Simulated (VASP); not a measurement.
Input of a VASP 6.6.1 run:

The input INCAR:

```
PREC = Accurate ; ENCUT = 600
EDIFF = 1E-7 ; ISMEAR = -1
SIGMA = 0.05 ; LREAL = F
LASPH = T ; NELM = 100
ALGO = Normal ; ISIF = 3
LWAVE = F ; LCHARG = F
GGA = PS ; IBRION = 2
NSW = 80 ; EDIFFG = -0.02
PSTRESS = 200.0
```

Contents of KPOINTS:

```
Automatic mesh
0
Gamma
  7 7 3
```

File POSCAR:

```
I
1.0
    3.6350350000     -2.3950200000      0.0000000000
    3.6350350000      2.3950200000      0.0000000000
    0.0000000000      0.0000000000      9.7934400000
I
4
Direct
    0.6493000000      0.3507000000      0.3844000000
    0.1493000000      0.8507000000      0.1156000000
    0.3507000000      0.6493000000      0.6156000000
    0.8507000000      0.1493000000      0.8844000000
```

Potentials or basis: VASP PAW PBE potentials, release 64 (I).

Command:

```console
$ cat potpaw_PBE.64/I/POTCAR > POTCAR
$ mpirun -np 1 vasp_std > vasp.out
```

(1) Predict the relaxed cell.

(2) Predict the relaxed volume.

## Answers

(1) a = 3.480 Å, b = 3.480 Å, c = 8.420 Å, α = 90.00°, β = 90.00°, γ = 75.71°.

(2) 24.70 Å³/atom.

Caveat: the cell is relaxed towards a set pressure, so the run minimises the enthalpy, not the energy; the volume moved by over 15 % at a fixed basis, so the end points are rough; this functional lacks dispersion, which holds the molecules together, so the pressure and a relaxed volume are unreliable; the PAW data sets were made with another functional, which shifts forces and pressure a little.

The PBEsol cell relaxation behind this (4 atoms in its input) took 83 min on one MPI rank of AMD EPYC 7571. The host was shared, so the time is rough.
